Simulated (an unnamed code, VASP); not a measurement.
NaTe2 in VASP and in the unnamed code

INCAR

```
  ALGO = Normal
  EDIFF = 1E-6
  ENCUT = 520
  GGA = PE
  ISIF = 2
  ISMEAR = 0
  LASPH = True
  LCHARG = True
  LELF = True
  LREAL = False
  LVHAR = True
  LWAVE = False
  NBANDS = 16
  NELM = 60
  PREC = Accurate
  SIGMA = 0.1
```

The input KPOINTS:

```
k-points
0
Gamma
  4 4 4
```

File POSCAR:

```
NaTe2
1.0
    3.0920763000     -3.0920763000      0.0000000000
    3.0920763000      3.0920763000      0.0000000000
   -1.5460381500      0.0000000000      4.4258655900
Na Te
1 2
Direct
    0.0000000000      0.0000000000      0.5000000000
    0.5000000000      0.0000000000      0.0000000000
    0.0000000000      0.5000000000      0.0000000000
```

Input for the unnamed code:

```yaml
crystal:
  lattice:
    - [3.0920763, -3.0920763, 0.0]
    - [3.0920763, 3.0920763, 0.0]
    - [-1.54603815, 0.0, 4.42586559]
  atoms:
    - { symbol: Na, position: [0.0, 0.0, 0.5] }
    - { symbol: Te, position: [0.5, 0.0, 0.0] }
    - { symbol: Te, position: [0.0, 0.5, 0.0] }
basis:
  ecutwfc: 420
kpoints:
  mp_grid: { grid: [4, 4, 4] }
hamiltonian:
  xc: pbe
scf:
  occupations: { method: gaussian, width: 0.1 }
  lower_state_search: "off"
output:
  forces: true
  stress: true
  eigenvalues: true
```

Alike in both runs: task single point; functional PBE; k mesh 4 × 4 × 4; occupations gaussian, width 0.1 eV; no spin polarisation.

```csv
,VASP,unnamed code
version,VASP 6.6.1,unnamed code
potentials or method,"VASP PAW PBE potentials, release 64 (Na_pv, Te)","scalar-relativistic, plane waves, PAW"
plane-wave cutoff (eV),520,420
valence electrons in the cell,19,41
```

The unnamed code gave:

```
gap on the k mesh at the Fermi level (eV)                     : none
pressure (GPa)                                                : 8.4
traceless stress, the component that is largest in VASP (GPa) : -3.49
```

What did VASP give for the same quantities?

gap on the k mesh at the Fermi level (eV): none; pressure (GPa): 8.4; traceless stress, the component that is largest in VASP (GPa): -3.51.

A gap of «none» marks a metal or a gap that the smearing closes. VASP's potentials hold 19 valence electrons a cell and the unnamed code's 41, so a difference there can come from the potentials and not from the codes.

The k mesh is coarse, so the values compare programs but aren't converged. Spin-orbit coupling is off throughout.

How long it took:

|  | VASP | unnamed code |
| --- | --- | --- |
| wall time | not given | 2.3 s |
| run on | 1 core | 1 thread |
| processor | Intel Xeon 6975P-C (Granite Rapids) | Arm Neoverse V2 |
| launch command | `mpirun -np 1 vasp_std > vasp.out` | `dft run input.yaml --threads 1 --pin off --max-ram 2560MiB --backend cpu --events-out ev --progress --plain --runs-dir out` |

Each time is that of a single run on a host shared with other jobs, which can slow it. A run may also have computed things that aren't shown. The unnamed code was a development build.
